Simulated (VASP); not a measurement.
# SnS2 (Berndtite-2T) (P-3m1) in VASP: further runs, part 2 of 2

VASP 6.6.1.

## Step 3: Single point, PBE

Contents of INCAR:

```
PREC = Accurate ; ENCUT = 500
EDIFF = 1E-6 ; ISMEAR = 0
SIGMA = 0.01 ; LREAL = False
LASPH = True ; NELM = 120
ALGO = Normal ; ISIF = 2
LWAVE = False ; LCHARG = False
GGA = PE ; NBANDS = 20
GGA_COMPAT = False
```

Contents of KPOINTS:

```
Automatic mesh
0
Gamma
  12 12 8
```

Contents of POSCAR:

```
SnS2
1.0
    3.6607574670      0.0000000000      0.0000000000
   -1.8303787335      3.1703089635      0.0000000000
    0.0000000000      0.0000000000      5.9618049232
Sn S
1 2
Direct
    0.0000000000      0.0000000000      0.0000000000
    0.3333333333      0.6666666667      0.2455903389
    0.6666666667      0.3333333333      0.7544096611
```

Potentials or basis: VASP PAW PBE potentials, release 64 (Sn_d, S).

Started as:

```bash
> cat potpaw_PBE.64/Sn_d/POTCAR potpaw_PBE.64/S/POTCAR > POTCAR
> mpirun -np 1 vasp_std > vasp.out
```

OUTCAR:

```text
PREC = Accurate
   ENCUT = 500
   EDIFF = 1E-6
   ISMEAR = 0
   LREAL = False
   LASPH = True
   NELM = 120
   ISIF = 2
   GGA = PE

 ion  position               nearest neighbor table
   1  0.000  0.000  0.000-   2 2.57   3 2.57   2 2.57   3 2.57   3 2.57   2 2.57
   2  0.333  0.667  0.246-   1 2.57   1 2.57   1 2.57
   3  0.667  0.333  0.754-   1 2.57   1 2.57   1 2.57

  LATTYP: Found a hexagonal cell.
 ALAT       =     3.6607574670
 C/A-ratio  =     1.6285714028

  Lattice vectors:

 A1 = (   3.6607574670,   0.0000000000,   0.0000000000)
 A2 = (  -1.8303787335,   3.1703089635,   0.0000000000)
 A3 = (   0.0000000000,   0.0000000000,   5.9618049232)

Analysis of symmetry for initial positions (statically):
=====================================================================
 Subroutine PRICEL returns:
 Original cell was already a primitive cell.

 Routine SETGRP: Setting up the symmetry group for a
 hexagonal supercell.

 Subroutine GETGRP returns: Found 12 space group operations
 (whereof 12 operations were pure point group operations)
 out of a pool of 24 trial point group operations.

The static configuration has the point symmetry D_3d.

Analysis of symmetry for dynamics (positions and initial velocities):
=====================================================================
 Subroutine PRICEL returns:
 Original cell was already a primitive cell.

 Routine SETGRP: Setting up the symmetry group for a
 hexagonal supercell.

 Subroutine GETGRP returns: Found 12 space group operations
 (whereof 12 operations were pure point group operations)
 out of a pool of 24 trial point group operations.

The dynamic configuration has the point symmetry D_3d.

 Subroutine INISYM returns: Found 12 space group operations
 (whereof 12 operations are pure point group operations),
 and found     1 'primitive' translations

----------------------------------------------------------------------------------------

                                     Primitive cell

  volume of cell :      69.1911

  direct lattice vectors                    reciprocal lattice vectors
     3.660757467  0.000000000  0.000000000     0.273167509  0.157713335  0.000000000
    -1.830378733  3.170308964  0.000000000     0.000000000  0.315426670  0.000000000
     0.000000000  0.000000000  5.961804923     0.000000000  0.000000000  0.167734438

  length of vectors
     3.660757467  3.660757467  5.961804923     0.315426670  0.315426670  0.167734438

  position of ions in fractional coordinates (direct lattice)
     0.000000000  0.000000000  0.000000000
     0.333333333  0.666666667  0.245590339
     0.666666667  0.333333333  0.754409661

  ion indices of the primitive-cell ions
   primitive index   ion index
                 1           1
                 2           2
                 3           3

----------------------------------------------------------------------------------------

 KPOINTS: Automatic mesh

Automatic generation of k-mesh.
 Grid dimensions read from file:
 generate k-points for:   12   12    8

 Generating k-lattice:

  Cartesian coordinates                     Fractional coordinates (reciprocal lattice)
     0.022763959  0.013142778  0.000000000     0.083333333  0.000000000  0.000000000
     0.000000000  0.026285556  0.000000000     0.000000000  0.083333333  0.000000000
     0.000000000  0.000000000  0.020966805     0.000000000  0.000000000  0.125000000

  Length of vectors
     0.026285556  0.026285556  0.020966805

  Shift w.r.t. Gamma in fractional coordinates (k-lattice)
     0.000000000  0.000000000  0.000000000

 Subroutine IBZKPT returns following result:
 ===========================================

 Found    131 irreducible k-points:

 Following reciprocal coordinates:
            Coordinates               Weight
  0.000000  0.000000  0.000000      1.000000
  0.083333 -0.000000  0.000000      6.000000
  0.166667  0.000000  0.000000      6.000000
  0.250000  0.000000  0.000000      6.000000
  0.333333  0.000000  0.000000      6.000000
  0.416667  0.000000  0.000000      6.000000
[... 16 lines left out ...]
  0.166667  0.000000  0.125000      6.000000
  0.000000  0.166667  0.125000      6.000000
 [... further k-points ...]
   k-points           NKPTS =    131   k-points in BZ     NKDIM =    131   number of bands    NBANDS=     20
   number of dos      NEDOS =    301   number of ions     NIONS =      3
   total plane-waves  NPLWV =  37632
   dimension x,y,z NGX =    28 NGY =   28 NGZ =   48
   dimension x,y,z NGXF=    56 NGYF=   56 NGZF=   96
   ions per type =               1   2
   NGX,Y,Z   is equivalent  to a cutoff of  12.72, 12.72, 13.38 a.u.
   NGXF,Y,Z  is equivalent  to a cutoff of  25.43, 25.43, 26.77 a.u.
 SYSTEM =  unknown system
   PREC   = accura    normal or accurate (medium, high low for compatibility)
   ISTART =      0    job   : 0-new  1-cont  2-samecut
   ICHARG =      2    charge: 1-file 2-atom 10-const
   ISPIN  =      1    spin polarized calculation?
   LNONCOLLINEAR =      F non collinear calculations
   LSORBIT =      F    spin-orbit coupling
   LASPH  =      T    aspherical Exc in radial PAW
   ENCUT  =  500.0 eV  36.75 Ry    6.06 a.u.   6.67  6.67 10.87*2*pi/ulx,y,z
   NELM   =    120;   NELMIN=  2; NELMDL= -5     # of ELM steps
   EDIFF  = 0.1E-05   stopping-criterion for ELM
   LREAL  =      F    real-space projection
   EDIFFG = 0.1E-04   stopping-criterion for IOM
   NSW    =      0    number of steps for IOM
   IBRION =     -1    ionic relax: 0-MD 1-quasi-New 2-CG
   NFREE  =      0    steps in history (QN), initial steepest desc. (CG)
   ISIF   =      2    stress and relaxation
   ISYM   =      2    0-nonsym 1-usesym 2-fastsym
   POTIM  = 0.5000    time-step for ionic-motion
   TEBEG  =    0.0;   TEEND  =   0.0 temperature during run
   PSTRESS=    0.0 pullay stress
   NELECT =      26.0000    total number of electrons
   NUPDOWN=      -1.0000    fix difference up-down
   EMIN   =  10.00;   EMAX   =-10.00  energy-range for DOS
   EFERMI =   0.00;   METHOD = LEGACY
   ISMEAR =     0;   SIGMA  =   0.01  broadening in eV -4-tet -1-fermi 0-gaus
   EFERMI_NEDOS =   21; number of points for ismear=-14 and -15
   IALGO  =     38    algorithm
   IMIX   =      4    mixing-type and parameters
     AMIX     =   0.40;   BMIX     =  1.00
     AMIX_MAG =   1.60;   BMIX_MAG =  1.00
  volume/ion in A,a.u.               =      23.06       155.64
  Fermi-wavevector in a.u.,A,eV,Ry     =   1.181361  2.232448 18.988468  1.395613
  Thomas-Fermi vector in A             =   2.317636
   LORBIT       =      0    0 simple, 1 ext, 2 COOP (PROOUT), +10 PAW based schemes
   GGA     = PE    functional components
   LHFCALC =     F    Hartree Fock is set to
   AEXX    =    0.0000 exact exchange contribution
   IVDW    =     0    specifies the selected vdW correction
   LEPSILON=     F    determine dielectric tensor
   LRPA    =     F    only Hartree local field effects (RPA)
 non-spin polarized calculation
 Gauss-broadening in eV      SIGMA  =   0.01
  energy-cutoff  :      500.00
  volume of cell :       69.19
 maximum number of plane-waves:      1774
 NGX is ok and might be reduce to    28
   NGX = 13   NGY = 13   NGZ = 21

 number of electron      26.0000007 magnetization

 Free energy of the ion-electron system (eV)
  ---------------------------------------------------
  ext. energy  EPLUGINS =         0.00000000
  ---------------------------------------------------
  free energy    TOTEN  =       -13.16983108 eV

  energy without entropy =      -13.16983108  energy(sigma->0) =      -13.16983108

 E-fermi :   4.5641     XC(G=0):  -9.5067

 val. band max:        4.4392803427   @ k =   0.0833   0.0833   0.0000
 cond. band min:       5.9188819145   @ k =   0.5000   0.0000   0.3750
 fundamental gap:      1.4796015718
 Fermi energy:         4.5641312825

 k-point     1 :       0.0000    0.0000    0.0000
  band No.  band energies     occupation
      1     -16.4545      2.00000
      2     -16.4544      2.00000
      3     -16.4139      2.00000
      4     -16.3865      2.00000
      5     -16.3865      2.00000
      6      -9.2713      2.00000
[... 12 lines left out ...]
     19      13.9772      0.00000
     20      13.9772      0.00000
[... 507 lines left out ...]
 k-point    24 :       0.0000    0.1667    0.1250
  band No.  band energies     occupation
      1     -16.4718      2.00000
      2     -16.4404      2.00000
      3     -16.4037      2.00000
      4     -16.3939      2.00000
      5     -16.3841      2.00000
      6      -8.9476      2.00000
[... 12 lines left out ...]
     19      13.2997      0.00000
     20      14.0665      0.00000

 [... further k-points ...]
[... 5 lines left out ...]
  --------------------------------------------------------------------------------------
  -------------------------------------------------------------------------------------
  Total        1.2690738      1.2690738      1.3399360      0.0000000      0.0000000      0.0000000
  in kB       29.3864524     29.3864524     31.0273237      0.0000000      0.0000000      0.0000000
  external PRESSURE =      29.9334095 kB  Pullay stress =       0.0000000 kB

 VOLUME and BASIS-vectors are now :
 -----------------------------------------------------------------------------
  energy-cutoff  :      500.00
  volume of cell :       69.19
      direct lattice vectors                 reciprocal lattice vectors
     3.660757467  0.000000000  0.000000000     0.273167509  0.157713335  0.000000000
    -1.830378733  3.170308964  0.000000000     0.000000000  0.315426670  0.000000000
     0.000000000  0.000000000  5.961804923     0.000000000  0.000000000  0.167734438

 POSITION                                       TOTAL-FORCE (eV/Angst)
 -----------------------------------------------------------------------------------
      0.00000      0.00000      0.00000         0.000000      0.000000      0.000000
     -0.00000      2.11354      1.46416        -0.000000     -0.000000      0.214372
      1.83038      1.05677      4.49764         0.000000      0.000000     -0.214372
 -----------------------------------------------------------------------------------
    total drift:                                0.000000     -0.000000     -0.000000

  FREE ENERGIE OF THE ION-ELECTRON SYSTEM (eV)
  ---------------------------------------------------
  free  energy   TOTEN  =       -13.1698310821 eV

  energy  without entropy=      -13.1698310821  energy(sigma->0) =      -13.16983108
```

OSZICAR:

```text
N       E                     dE             d eps       ncg     rms          rms(c)
DAV:   1     0.208135664928E+03    0.20814E+03   -0.12113E+04  5420   0.149E+03
DAV:   2     0.106103042765E+02   -0.19753E+03   -0.18952E+03  5584   0.397E+02
DAV:   3    -0.128061594173E+02   -0.23416E+02   -0.22942E+02  6376   0.116E+02
DAV:   4    -0.136557304530E+02   -0.84957E+00   -0.84785E+00  6388   0.235E+01
DAV:   5    -0.136802720328E+02   -0.24542E-01   -0.24539E-01  7644   0.401E+00    0.870E+00
DAV:   6    -0.131951723477E+02    0.48510E+00   -0.97776E-01  7996   0.107E+01    0.627E+00
DAV:   7    -0.131701903308E+02    0.24982E-01   -0.29422E-01  6440   0.339E+00    0.208E+00
DAV:   8    -0.131693842857E+02    0.80605E-03   -0.28498E-02  7312   0.165E+00    0.635E-01
DAV:   9    -0.131697845006E+02   -0.40021E-03   -0.28138E-03  6212   0.406E-01    0.165E-01
DAV:  10    -0.131697784462E+02    0.60544E-05   -0.36055E-04  7032   0.131E-01    0.744E-02
DAV:  11    -0.131698310757E+02   -0.52630E-04   -0.75596E-05  5916   0.520E-02    0.229E-02
DAV:  12    -0.131698310821E+02   -0.63542E-08   -0.34787E-06  6772   0.128E-02
   1 F= -.13169831E+02 E0= -.13169831E+02  d E =-.590683E-72
```

Wall time 2.1 min (1 thread of Intel Xeon 6975P-C, shared host); peak memory 0.29 GiB.

Results:

| Quantity | Value |
| --- | --- |
| Free energy | -13.1698 eV |
| Pressure | 3.0 GPa |
| Largest force | 0.214 eV/Å |
| Band gap on the k mesh | 1.48 eV, indirect (least direct gap 1.92 eV) |

Forces on the atoms (eV/Å):
```
Sn   0.000  0.000  0.000
S    0.000  0.000  0.214
S    0.000  0.000 -0.214
```

Stress tensor (GPa, compression positive):
```
2.94 0.00 0.00
0.00 2.94 0.00
0.00 0.00 3.10
```

Levels at points of the mesh, in eV from the valence-band top:
```csv
k point,band 9,band 10,band 11,band 12,band 13,band 14,band 15,band 16,band 17,band 18
"(0.00, 0.00, 0.00)",-0.62,-0.62,-0.33,-0.33,-0.01,1.96,3.67,5.44,5.44,8.92
"(0.50, 0.00, 0.00)",-4.31,-2.60,-2.50,-0.91,-0.27,1.71,4.54,6.06,6.23,7.61
"(0.00, 0.00, 0.50)",-1.77,-0.69,-0.69,-0.21,-0.21,3.05,3.73,5.21,5.21,8.95
"(0.50, 0.00, 0.50)",-4.70,-2.36,-1.78,-0.66,-0.57,1.52,4.76,5.66,6.44,6.95
```

Caveat: spin-orbit coupling is left out, which moves the levels of the heavy elements; this functional lacks dispersion, which binds the layers, so the pressure and a relaxed spacing across them are unreliable.

## Step 4: Single point, PBE

Contents of INCAR:

```
SYSTEM = SnS2
PREC = Accurate
ENCUT = 500
EDIFF = 1E-6
ISMEAR = 0
SIGMA = 0.01
LREAL = .False.
LASPH = .True.
NELM = 120
ALGO = Normal
ISIF = 2
LWAVE = .False.
LCHARG = .False.
GGA = PE
NBANDS = 20
GGA_COMPAT = .False.
```

Contents of KPOINTS:

```
regular mesh
0
Gamma
  18 18 8
  0 0 0
```

POSCAR is that of step 3.

Potentials or basis: VASP PAW PBE potentials, release 64 (Sn_d, S).

Started as:

```bash
> cat potpaw_PBE.64/Sn_d/POTCAR potpaw_PBE.64/S/POTCAR > POTCAR
> mpirun -np 1 vasp_std > vasp.out
```

OUTCAR:

```text
SYSTEM = SnS2
   PREC = Accurate
   ENCUT = 500
   EDIFF = 1E-6
   ISMEAR = 0
   LREAL = .False.
   LASPH = .True.
   NELM = 120
   ISIF = 2
   GGA = PE

 ion  position               nearest neighbor table
   1  0.000  0.000  0.000-   2 2.57   3 2.57   2 2.57   3 2.57   3 2.57   2 2.57
   2  0.333  0.667  0.246-   1 2.57   1 2.57   1 2.57
   3  0.667  0.333  0.754-   1 2.57   1 2.57   1 2.57

  LATTYP: Found a hexagonal cell.
 ALAT       =     3.6607574670
 C/A-ratio  =     1.6285714028

  Lattice vectors:

[... 195 lines left out ...]
      6      -9.2713      2.00000
[... 541 lines left out ...]
     19      14.2180      0.00000
     20      15.1197      0.00000

 [... further k-points ...]
[... 5 lines left out ...]
  --------------------------------------------------------------------------------------
  -------------------------------------------------------------------------------------
  Total        1.2690661      1.2690661      1.3400492      0.0000000     -0.0000000      0.0000000
  in kB       29.3862733     29.3862733     31.0299456      0.0000000     -0.0000000      0.0000000
  external PRESSURE =      29.9341641 kB  Pullay stress =       0.0000000 kB

 VOLUME and BASIS-vectors are now :
 -----------------------------------------------------------------------------
  energy-cutoff  :      500.00
  volume of cell :       69.19
      direct lattice vectors                 reciprocal lattice vectors
     3.660757467  0.000000000  0.000000000     0.273167509  0.157713335  0.000000000
    -1.830378733  3.170308964  0.000000000     0.000000000  0.315426670  0.000000000
     0.000000000  0.000000000  5.961804923     0.000000000  0.000000000  0.167734438

 POSITION                                       TOTAL-FORCE (eV/Angst)
 -----------------------------------------------------------------------------------
      0.00000      0.00000      0.00000         0.000000      0.000000      0.000000
     -0.00000      2.11354      1.46416         0.000000     -0.000000      0.214407
      1.83038      1.05677      4.49764        -0.000000      0.000000     -0.214407
 -----------------------------------------------------------------------------------
    total drift:                                0.000000     -0.000000     -0.000000

  FREE ENERGIE OF THE ION-ELECTRON SYSTEM (eV)
  ---------------------------------------------------
  free  energy   TOTEN  =       -13.1698464695 eV

  energy  without entropy=      -13.1698464695  energy(sigma->0) =      -13.16984647
```

OSZICAR:

```text
N       E                     dE             d eps       ncg     rms          rms(c)
DAV:   1     0.210003030167E+03    0.21000E+03   -0.12118E+04 10892   0.150E+03
DAV:   2     0.108041633933E+02   -0.19920E+03   -0.19117E+03 11424   0.395E+02
DAV:   3    -0.127738391604E+02   -0.23578E+02   -0.23101E+02 12892   0.117E+02
DAV:   4    -0.136547693574E+02   -0.88093E+00   -0.87911E+00 13132   0.239E+01
DAV:   5    -0.136802374526E+02   -0.25468E-01   -0.25465E-01 15232   0.406E+00    0.870E+00
DAV:   6    -0.131951722706E+02    0.48507E+00   -0.97805E-01 16224   0.107E+01    0.627E+00
DAV:   7    -0.131702082084E+02    0.24964E-01   -0.29448E-01 13088   0.339E+00    0.207E+00
DAV:   8    -0.131693952388E+02    0.81297E-03   -0.28480E-02 14904   0.165E+00    0.638E-01
DAV:   9    -0.131698003575E+02   -0.40512E-03   -0.27975E-03 12632   0.404E-01    0.166E-01
DAV:  10    -0.131697934749E+02    0.68826E-05   -0.35726E-04 14192   0.131E-01    0.747E-02
DAV:  11    -0.131698464383E+02   -0.52963E-04   -0.75924E-05 12072   0.521E-02    0.227E-02
DAV:  12    -0.131698464695E+02   -0.31167E-07   -0.34732E-06 13672   0.129E-02
   1 F= -.13169846E+02 E0= -.13169846E+02  d E =-.771106E-76
```

Wall time 4.6 min (1 thread of Intel Xeon 6975P-C, shared host); peak memory 0.42 GiB.

Results:

```
Free energy            : -13.1698 eV
Pressure               : 3.0 GPa
Largest force          : 0.214 eV/Å
Band gap on the k mesh : 1.47 eV, indirect (least direct gap 1.90 eV)
```

Forces on the atoms (eV/Å):
```
Sn   0.000  0.000  0.000
S    0.000  0.000  0.214
S    0.000  0.000 -0.214
```

Caveat: spin-orbit coupling is left out, which moves the levels of the heavy elements; this functional lacks dispersion, which binds the layers, so the pressure and a relaxed spacing across them are unreliable.

## Step 5: Summary

| k mesh | gap on the mesh (eV) | pressure (GPa) | largest force (eV/Å) |
| --- | --- | --- | --- |
| 12 × 12 × 6 | 1.47 | 3.0 | 0.21 |
| 12 × 12 × 8 | 1.48 | 3.0 | 0.21 |
| 18 × 18 × 8 | 1.47 | 3.0 | 0.21 |

Alike in all rows: task single point; level PBE; potentials or basis VASP PAW PBE potentials, release 64 (Sn_d, S); no spin polarisation; cell as given; cutoff (eV) 500; smearing gaussian 0.01 eV.

On the cell as given the gap runs from 1.47 eV (PBE) to 1.48 eV (PBE); the meshes differ, which moves gaps too.

Caveats: spin-orbit coupling is left out, which moves the levels of the heavy elements; this functional lacks dispersion, which binds the layers, so the pressure and a relaxed spacing across them are unreliable.

Total energies depend on the potentials used, so only differences within one code and one set of settings carry meaning.
